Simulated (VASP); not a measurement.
# BN in VASP: notebook

Runs on BN. Level: PBE. Tasks: single point.

Everything below comes from runs of VASP 6.6.1. Logs are shortened: lines on timing, memory, paths and dates and some standing lists are left out, and cuts for length are marked.

## (1) The cell of the first run

The cell holds a wire or tube with vacuum around it, 2 atoms: a = 9.000 Å, b = 9.300 Å, c = 2.623 Å, α = 90.00°, β = 90.00°, γ = 90.00°.

## (2) Single point, PBE, collinear spin, ferromagnetic start

INCAR reads:

```
SYSTEM = BN
PREC = Accurate
ENCUT = 520
EDIFF = 1E-6
ISMEAR = 0
SIGMA = 0.05
LREAL = .FALSE.
LASPH = .TRUE.
NELM = 150
ALGO = Normal
ISIF = 2
LWAVE = .FALSE.
LCHARG = .FALSE.
ISPIN = 2
MAGMOM = 0.5 0.5
LORBIT = 11
GGA = PE
NBANDS = 15
```

KPOINTS reads:

```
Automatic mesh
0
G
  1 1 23
  0 0 0
```

POSCAR reads:

```
BN
1.0
    9.0000000000      0.0000000000      0.0000000000
    0.0000000000      9.3000000000      0.0000000000
    0.0000000000      0.0000000000      2.6226038179
B N
1 1
Direct
    0.5000000000      0.5000000000      0.0000000000
    0.5000000000      0.5000000000      0.5000000000
```

Potentials or basis: VASP PAW PBE potentials, release 64 (B, N).

On the command line:

```
$ cat potpaw_PBE.64/B/POTCAR potpaw_PBE.64/N/POTCAR > POTCAR
$ mpirun -np 1 vasp_std > vasp.out
```

OUTCAR:

```text
SYSTEM = BN
   PREC = Accurate
   ENCUT = 520
   EDIFF = 1E-6
   ISMEAR = 0
   LREAL = .FALSE.
   LASPH = .TRUE.
   NELM = 150
   ISIF = 2
   ISPIN = 2
   LORBIT = 11
   GGA = PE

 ion  position               nearest neighbor table
   1  0.500  0.500  0.000-   2 1.31   2 1.31
   2  0.500  0.500  0.500-   1 1.31   1 1.31

  LATTYP: Found a simple orthorhombic cell.
 ALAT       =     2.6226038179
 B/A-ratio  =     3.4317039953
 C/A-ratio  =     3.5460941285

  Lattice vectors:

 A1 = (   0.0000000000,   0.0000000000,   2.6226038179)
 A2 = (   9.0000000000,   0.0000000000,   0.0000000000)
 A3 = (   0.0000000000,   9.3000000000,   0.0000000000)

Analysis of symmetry for initial positions (statically):
=====================================================================
 Subroutine PRICEL returns:
 Original cell was already a primitive cell.

 Routine SETGRP: Setting up the symmetry group for a
 simple orthorhombic supercell.

 Subroutine GETGRP returns: Found  8 space group operations
 (whereof  8 operations were pure point group operations)
 out of a pool of  8 trial point group operations.

The static configuration has the point symmetry D_2h.

Analysis of symmetry for dynamics (positions and initial velocities):
=====================================================================
 Subroutine PRICEL returns:
 Original cell was already a primitive cell.

 Routine SETGRP: Setting up the symmetry group for a
 simple orthorhombic supercell.

 Subroutine GETGRP returns: Found  8 space group operations
 (whereof  8 operations were pure point group operations)
 out of a pool of  8 trial point group operations.

The dynamic configuration has the point symmetry D_2h.

Analysis of structural, dynamic, and magnetic symmetry:
=====================================================================
 Subroutine PRICEL returns:
 Original cell was already a primitive cell.

 Routine SETGRP: Setting up the symmetry group for a
 simple orthorhombic supercell.

 Subroutine GETGRP returns: Found  8 space group operations
 (whereof  8 operations were pure point group operations)
 out of a pool of  8 trial point group operations.

The overall configuration has the point symmetry D_2h.

 Subroutine INISYM returns: Found  8 space group operations
 (whereof  8 operations are pure point group operations),
 and found     1 'primitive' translations

----------------------------------------------------------------------------------------

                                     Primitive cell

  volume of cell :     219.5119

  direct lattice vectors                    reciprocal lattice vectors
     9.000000000  0.000000000  0.000000000     0.111111111  0.000000000  0.000000000
     0.000000000  9.300000000  0.000000000     0.000000000  0.107526882  0.000000000
     0.000000000  0.000000000  2.622603818     0.000000000  0.000000000  0.381300444

  length of vectors
     9.000000000  9.300000000  2.622603818     0.111111111  0.107526882  0.381300444

  position of ions in fractional coordinates (direct lattice)
     0.500000000  0.500000000  0.000000000
     0.500000000  0.500000000  0.500000000

  ion indices of the primitive-cell ions
   primitive index   ion index
                 1           1
                 2           2

----------------------------------------------------------------------------------------

 KPOINTS: Automatic mesh

Automatic generation of k-mesh.
 Grid dimensions read from file:
 generate k-points for:    1    1   23

 Generating k-lattice:

  Cartesian coordinates                     Fractional coordinates (reciprocal lattice)
     0.111111111  0.000000000  0.000000000     1.000000000  0.000000000  0.000000000
     0.000000000  0.107526882  0.000000000     0.000000000  1.000000000  0.000000000
     0.000000000  0.000000000  0.016578280     0.000000000  0.000000000  0.043478261

  Length of vectors
     0.111111111  0.107526882  0.016578280

  Shift w.r.t. Gamma in fractional coordinates (k-lattice)
     0.000000000  0.000000000  0.000000000

 Subroutine IBZKPT returns following result:
 ===========================================

 Found     12 irreducible k-points:

[... 27 lines left out ...]
   LNONCOLLINEAR =      F non collinear calculations
   LSORBIT =      F    spin-orbit coupling
   LASPH  =      T    aspherical Exc in radial PAW
   ENCUT  =  520.0 eV  38.22 Ry    6.18 a.u.  16.73 17.29  4.88*2*pi/ulx,y,z
   NELM   =    150;   NELMIN=  2; NELMDL= -5     # of ELM steps
   EDIFF  = 0.1E-05   stopping-criterion for ELM
   LREAL  =      F    real-space projection
   EDIFFG = 0.1E-04   stopping-criterion for IOM
   NSW    =      0    number of steps for IOM
   IBRION =     -1    ionic relax: 0-MD 1-quasi-New 2-CG
   NFREE  =      0    steps in history (QN), initial steepest desc. (CG)
   ISIF   =      2    stress and relaxation
   ISYM   =      2    0-nonsym 1-usesym 2-fastsym
   POTIM  = 0.5000    time-step for ionic-motion
   TEBEG  =    0.0;   TEEND  =   0.0 temperature during run
   PSTRESS=    0.0 pullay stress
   NELECT =       8.0000    total number of electrons
   NUPDOWN=      -1.0000    fix difference up-down
   EMIN   =  10.00;   EMAX   =-10.00  energy-range for DOS
   EFERMI =   0.00;   METHOD = LEGACY
   ISMEAR =     0;   SIGMA  =   0.05  broadening in eV -4-tet -1-fermi 0-gaus
   EFERMI_NEDOS =   21; number of points for ismear=-14 and -15
   IALGO  =     38    algorithm
   IMIX   =      4    mixing-type and parameters
     AMIX     =   0.40;   BMIX     =  1.00
     AMIX_MAG =   1.60;   BMIX_MAG =  1.00
  volume/ion in A,a.u.               =     109.76       740.67
  Fermi-wavevector in a.u.,A,eV,Ry     =   0.542774  1.025694  4.008321  0.294603
  Thomas-Fermi vector in A             =   1.570953
   LORBIT       =     11    0 simple, 1 ext, 2 COOP (PROOUT), +10 PAW based schemes
   GGA     = PE    functional components
   LHFCALC =     F    Hartree Fock is set to
   AEXX    =    0.0000 exact exchange contribution
   IVDW    =     0    specifies the selected vdW correction
   LEPSILON=     F    determine dielectric tensor
   LRPA    =     F    only Hartree local field effects (RPA)
 spin polarized calculation
 Gauss-broadening in eV      SIGMA  =   0.05
  energy-cutoff  :      520.00
  volume of cell :      219.51
 maximum number of plane-waves:      5946
 NGX is ok and might be reduce to    70

 number of electron       7.9999998 magnetization      -0.0000050

 number of electron       7.9999998 magnetization       0.0000057

 Free energy of the ion-electron system (eV)
  ---------------------------------------------------
  ext. energy  EPLUGINS =         0.00000000
  ---------------------------------------------------
  free energy    TOTEN  =       -15.98394352 eV

  energy without entropy =      -15.98394352  energy(sigma->0) =      -15.98394352

 E-fermi :  -5.4644     XC(G=0):  -1.7498

 val. band max:       -5.7745663498   @ k =   0.0000   0.0000   0.4783
 cond. band min:      -1.7312268372   @ k =   0.0000   0.0000   0.4783
 fundamental gap:      4.0433395126
 Fermi energy:        -5.4644196875

 spin component 1

 k-point     1 :       0.0000    0.0000    0.0000
  band No.  band energies     occupation
      1     -20.8269      1.00000
      2     -12.4179      1.00000
      3      -9.0372      1.00000
      4      -9.0372      1.00000
      5      -0.5803      0.00000
      6       1.4572      0.00000
      7       1.5513      0.00000
      8       1.5543      0.00000
      9       1.7237      0.00000
     10       2.6355      0.00000
     11       3.5576      0.00000
     12       3.5821      0.00000
     13       3.6723      0.00000
     14       5.3840      0.00000
[... 184 lines left out ...]
      1     -20.2679      1.00000
      2     -13.8519      1.00000
      3      -5.7746      1.00000
      4      -5.7746      1.00000
      5      -1.7312      0.00000
      6      -1.7311      0.00000
      7       4.1674      0.00000
      8       5.1655      0.00000
      9       6.5159      0.00000
     10       6.5490      0.00000
     11       6.6157      0.00000
     12       6.6850      0.00000
     13       7.5028      0.00000
     14       7.5250      0.00000
     15       7.6490      0.00000
 Fermi energy:        -5.4644196875

 spin component 2

 k-point     1 :       0.0000    0.0000    0.0000
  band No.  band energies     occupation
      1     -20.8269      1.00000
      2     -12.4179      1.00000
      3      -9.0372      1.00000
      4      -9.0372      1.00000
      5      -0.5867      0.00000
      6       1.4472      0.00000
      7       1.5418      0.00000
      8       1.5462      0.00000
      9       1.6784      0.00000
     10       2.6313      0.00000
     11       3.5286      0.00000
     12       3.5431      0.00000
     13       3.6315      0.00000
     14       5.3742      0.00000
[... 185 lines left out ...]
      2     -13.8519      1.00000
      3      -5.7746      1.00000
      4      -5.7746      1.00000
      5      -1.7312      0.00000
      6      -1.7311      0.00000
      7       4.1634      0.00000
      8       5.1580      0.00000
      9       6.5053      0.00000
     10       6.5364      0.00000
     11       6.6071      0.00000
     12       6.6438      0.00000
     13       7.4897      0.00000
     14       7.5117      0.00000
     15       7.6004      0.00000

------------------------ aborting loop because EDIFF is reached ----------------------------------------

  FORCE on cell =-STRESS in cart. coord.  units (eV):
  Direction    XX          YY          ZZ          XY          YZ          ZX
  --------------------------------------------------------------------------------------
  -------------------------------------------------------------------------------------
  Total       -0.0176428     -0.0185206     -0.2043621      0.0000000      0.0000000      0.0000000
  in kB       -0.1287716     -0.1351783     -1.4916016      0.0000000      0.0000000      0.0000000
  external PRESSURE =      -0.5851838 kB  Pullay stress =       0.0000000 kB

 VOLUME and BASIS-vectors are now :
 -----------------------------------------------------------------------------
  energy-cutoff  :      520.00
  volume of cell :      219.51
      direct lattice vectors                 reciprocal lattice vectors
     9.000000000  0.000000000  0.000000000     0.111111111  0.000000000  0.000000000
     0.000000000  9.300000000  0.000000000     0.000000000  0.107526882  0.000000000
     0.000000000  0.000000000  2.622603818     0.000000000  0.000000000  0.381300444

 POSITION                                       TOTAL-FORCE (eV/Angst)
 -----------------------------------------------------------------------------------
      4.50000      4.65000      0.00000         0.000000      0.000000      0.000000
      4.50000      4.65000      1.31130         0.000000      0.000000      0.000000
 -----------------------------------------------------------------------------------
    total drift:                                0.000000      0.000000      0.000000

  FREE ENERGIE OF THE ION-ELECTRON SYSTEM (eV)
  ---------------------------------------------------
  free  energy   TOTEN  =       -15.9839435182 eV

  energy  without entropy=      -15.9839435182  energy(sigma->0) =      -15.98394352

 total charge

# of ion       s       p       d       tot
------------------------------------------
    1        0.799   1.430   0.000   2.229
    2        1.236   2.771   0.000   4.008
--------------------------------------------------
tot          2.035   4.202   0.000   6.237

 magnetization (x)

# of ion       s       p       d       tot
------------------------------------------
    1       -0.000   0.000   0.000  -0.000
    2       -0.000  -0.000   0.000  -0.000
--------------------------------------------------
tot         -0.000  -0.000   0.000  -0.000
```

Run time: 2 min. Hardware: 1 thread of Intel Xeon Platinum 8259CL at 2.50GHz (Skylake/Cascade Lake), shared host; peak memory 0.39 GiB.

What came out:

```yaml
Free_energy: -15.9839 eV
Band_gap_on_the_k_mesh: 4.04 eV
Net_moment: 0.00 μB per cell
Valence_electrons_inside_the_program's_atomic_spheres: B 2.23; N 4.01
```

Levels at points of the mesh, in eV from the valence-band top:
Spin up:
| k point | band 1 | band 2 | band 3 | band 4 | band 5 | band 6 | band 7 | band 8 | band 9 |
| --- | --- | --- | --- | --- | --- | --- | --- | --- | --- |
| (0.00, 0.00, 0.00) | -15.05 | -6.64 | -3.26 | -3.26 | 5.19 | 7.23 | 7.33 | 7.33 | 7.50 |
Spin down:
| k point | band 1 | band 2 | band 3 | band 4 | band 5 | band 6 | band 7 | band 8 |
| --- | --- | --- | --- | --- | --- | --- | --- | --- |
| (0.00, 0.00, 0.00) | -15.05 | -6.64 | -3.26 | -3.26 | 5.19 | 7.22 | 7.32 | 7.32 |

## (3) Single point, PBE, collinear spin, ferromagnetic start

This run uses another cell than the first one.

INCAR reads:

```
PREC = Accurate
ENCUT = 520
EDIFF = 1E-6
ISMEAR = 0
SIGMA = 0.05
LREAL = False
LASPH = True
NELM = 150
ALGO = Normal
ISIF = 2
LWAVE = False
LCHARG = True
ISPIN = 2
MAGMOM = 0.5 0.5
LORBIT = 11
GGA = PE
LELF = True
LVHAR = True
NBANDS = 15
```

KPOINTS reads:

```
regular mesh
0
Gamma
  1 1 23
```

POSCAR, as its differences from that of step 2:

```diff
@@ -4,3 +4,3 @@
     0.0000000000      9.3000000000      0.0000000000
-    0.0000000000      0.0000000000      2.6226038179
+    0.0000000000      0.0000000000      2.8251717357
 B N
```

Potentials or basis: VASP PAW PBE potentials, release 64 (B, N).

On the command line:

```
$ cat potpaw_PBE.64/B/POTCAR potpaw_PBE.64/N/POTCAR > POTCAR
$ mpirun -np 1 vasp_std > vasp.out
```

Run time: 1.8 min. Hardware: 1 thread of Intel Xeon Platinum 8259CL at 2.50GHz (Skylake/Cascade Lake), shared host; peak memory 0.44 GiB.

It converged, with:

```
Free energy                                           : -15.4210 eV
Band gap on the k mesh                                : 3.50 eV
Net moment                                            : 0.00 μB per cell
Valence electrons inside the program's atomic spheres : B 1.88; N 3.82
```

Levels at points of the mesh, in eV from the valence-band top:
Spin up:
```
           k point  band 1  band 2  band 3  band 4  band 5  band 6  band 7  band 8  band 9
(0.00, 0.00, 0.00)  -14.54   -6.15   -2.71   -2.71    4.75    6.78    7.19    7.28    7.35
```
Spin down:
```tsv
k point	band 1	band 2	band 3	band 4	band 5	band 6	band 7	band 8
(0.00, 0.00, 0.00)	-14.54	-6.15	-2.71	-2.71	4.75	6.75	7.18	7.27
```

## (4) Single point, PBE, collinear spin, ferromagnetic start

This run uses another cell than the first one.

INCAR reads:

```
SYSTEM = BN
  ALGO = Normal
  EDIFF = 1E-6
  ENCUT = 520
  GGA = PE
  ISIF = 2
  ISMEAR = 0
  ISPIN = 2
  LASPH = .TRUE.
  LCHARG = .FALSE.
  LORBIT = 11
  LREAL = .FALSE.
  LWAVE = .FALSE.
  MAGMOM = 0.5 0.5
  NBANDS = 15
  NELM = 150
  PREC = Accurate
  SIGMA = 0.05
```

KPOINTS reads:

```
k-points
0
G
  1 1 25
  0 0 0
```

POSCAR reads:

```
BN
1.0
    9.6000000000      0.0000000000      0.0000000000
    0.0000000000      9.3000000000      0.0000000000
    0.0000000000      0.0000000000      2.6221090915
B N
1 1
Direct
    0.4999999132      0.5000000000      0.0000000000
    0.5000000868      0.5000000000      0.5000000000
```

Potentials or basis: VASP PAW PBE potentials, release 64 (B, N).

On the command line:

```
$ cat potpaw_PBE.64/B/POTCAR potpaw_PBE.64/N/POTCAR > POTCAR
$ mpirun -np 1 vasp_std > vasp.out
```

OUTCAR:

```text
SYSTEM = BN
   EDIFF = 1E-6
   ENCUT = 520
   GGA = PE
   ISIF = 2
   ISMEAR = 0
   ISPIN = 2
   LASPH = .TRUE.
   LORBIT = 11
   LREAL = .FALSE.
   NELM = 150
   PREC = Accurate

 ion  position               nearest neighbor table
   1  0.500  0.500  0.000-   2 1.31   2 1.31
   2  0.500  0.500  0.500-   1 1.31   1 1.31

  LATTYP: Found a simple orthorhombic cell.
 ALAT       =     2.6221090915
 B/A-ratio  =     3.5467631878
 C/A-ratio  =     3.6611749035

  Lattice vectors:

[... 670 lines left out ...]
  in kB       -0.1274349     -0.1263192     -1.1123936      0.0000000     -0.0000000      0.0000000
  external PRESSURE =      -0.4553826 kB  Pullay stress =       0.0000000 kB

 VOLUME and BASIS-vectors are now :
 -----------------------------------------------------------------------------
  energy-cutoff  :      520.00
  volume of cell :      234.10
      direct lattice vectors                 reciprocal lattice vectors
     9.600000000  0.000000000  0.000000000     0.104166667  0.000000000  0.000000000
     0.000000000  9.300000000  0.000000000     0.000000000  0.107526882  0.000000000
     0.000000000  0.000000000  2.622109092     0.000000000  0.000000000  0.381372386

 POSITION                                       TOTAL-FORCE (eV/Angst)
 -----------------------------------------------------------------------------------
      4.80000      4.65000      0.00000         0.000000      0.000000      0.000000
      4.80000      4.65000      1.31105         0.000000      0.000000      0.000000
 -----------------------------------------------------------------------------------
    total drift:                               -0.000556      0.000000     -0.000000

  FREE ENERGIE OF THE ION-ELECTRON SYSTEM (eV)
  ---------------------------------------------------
  free  energy   TOTEN  =       -15.9840782489 eV

  energy  without entropy=      -15.9840782489  energy(sigma->0) =      -15.98407825

 total charge

# of ion       s       p       d       tot
------------------------------------------
    1        0.799   1.431   0.000   2.230
    2        1.236   2.772   0.000   4.008
--------------------------------------------------
tot          2.036   4.203   0.000   6.239

 magnetization (x)

# of ion       s       p       d       tot
------------------------------------------
    1        0.000  -0.000   0.000  -0.000
    2        0.000  -0.000   0.000  -0.000
--------------------------------------------------
tot          0.000  -0.000   0.000  -0.000
```

Run time: 91 s. Hardware: 1 thread of Intel Xeon Platinum 8259CL at 2.50GHz (Skylake/Cascade Lake), shared host; peak memory 0.41 GiB.

What came out:

```
Free energy                                           : -15.9841 eV
Band gap on the k mesh                                : 4.03 eV
Net moment                                            : 0.00 μB per cell
Valence electrons inside the program's atomic spheres : B 2.23; N 4.01
```

## (5) The runs side by side

| cell | k mesh | gap on the mesh (eV) | moment (μB) |
| --- | --- | --- | --- |
| a = 9.000, b = 9.300, c = 2.623 Å, 2 atoms | 1 × 1 × 23 | 4.04 | 0.00 |
| a = 9.000, b = 9.300, c = 2.825 Å, 2 atoms | 1 × 1 × 23 | 3.50 | 0.00 |
| a = 9.600, b = 9.300, c = 2.622 Å, 2 atoms | 1 × 1 × 25 | 4.03 | 0.00 |

Alike in all rows: task single point; level PBE; potentials or basis VASP PAW PBE potentials, release 64 (B, N); spin collinear, ferromagnetic start; cutoff (eV) 520; smearing gaussian 0.05 eV.

Absolute energies hang on the potentials; compare differences alone.
